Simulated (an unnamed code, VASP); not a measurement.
# RbBr: VASP beside the unnamed code

Contents of INCAR:

```
SYSTEM = RbBr
  PREC = Accurate
  ENCUT = 600
  EDIFF = 1E-6
  ISMEAR = -1
  SIGMA = 0.05
  LREAL = .FALSE.
  LASPH = .TRUE.
  NELM = 100
  ALGO = Normal
  ISIF = 3
  LWAVE = .FALSE.
  LCHARG = .FALSE.
  GGA = PE
  IBRION = 2
  NSW = 100
  EDIFFG = -0.005
```

The input KPOINTS:

```
regular mesh
0
G
  10 10 6
  0 0 0
```

The input POSCAR:

```
RbBr
1.0
    4.5558582445      0.0000000000      0.0000000000
   -2.2779291223      3.9454889758      0.0000000000
    0.0000000000      0.0000000000      7.4260489385
Rb Br
2 2
Direct
    0.3333333333      0.6666666667      0.0000000000
    0.6666666667      0.3333333333      0.5000000000
    0.3333333333      0.6666666667      0.3760000000
    0.6666666667      0.3333333333      0.8760000000
```

Input for the unnamed code:

```yaml
crystal:
  lattice:
    - [4.5558582445, 0.0, 0.0]
    - [-2.2779291223, 3.9454889758, 0.0]
    - [0.0, 0.0, 7.4260489385]
  atoms:
    - { symbol: Rb, position: [0.3333333333, 0.6666666667, 0.0] }
    - { symbol: Rb, position: [0.6666666667, 0.3333333333, 0.5] }
    - { symbol: Br, position: [0.3333333333, 0.6666666667, 0.376] }
    - { symbol: Br, position: [0.6666666667, 0.3333333333, 0.876] }
kpoints:
  mp_grid: { grid: [10, 10, 6] }
scf:
  occupations: { method: fermi_dirac, width: 0.05 }
hamiltonian:
  xc: pbe
  pseudopotentials: { kind: paw }
output:
  forces: true
  stress: true
  write_density: true
  write_potential: true
  elf: true
  volumetric_format: npy
relax:
  f_tol: 0.005
  max_steps: 80
  cell: {}
```

Alike in both runs: task relaxation of cell and atoms; functional PBE; k mesh 10 × 10 × 6; occupations fermi-dirac, width 0.05 eV; no spin polarisation.

|  | VASP | unnamed code |
| --- | --- | --- |
| version | VASP 6.6.1 | unnamed code |
| potentials or method | VASP PAW PBE potentials, release 64 (Rb_sv, Br) | PAW with the unnamed code's default frozen-core files, scalar-relativistic |
| plane-wave cutoff (eV) | 600 | 420 |
| valence electrons in the cell | 32 | 32 |

|  | VASP | unnamed code | unnamed code less VASP |
| --- | --- | --- | --- |
| gap on the k mesh at the Fermi level, each at its own relaxed structure (eV) | 4.02 | 4.02 | +0.002 |
| relaxed volume (Å³/atom) | 53.19 | 53.18 | -0.008 |
| relaxed length of the cell vector where the two differ most in proportion (Å) | 6.957 | 6.957 | -0.0007 |

The unnamed code's warnings: xc potential rough in thin density.

Noted on VASP's run: the volume moved by over 15 %.

Time and hardware:

- unnamed code: 137 s of wall time on 1 thread of an Intel Xeon 6975P-C (Granite Rapids), started by `dft run input.yaml --threads 1 --pin off --max-ram 3072MiB --backend cpu --events-out ev --progress --plain --runs-dir out`.

Each run was timed once on a shared host, so it is rough. The unnamed code's time covers its whole relaxation, of 19 steps. The unnamed code was a development build. These times show the scale of the cost.
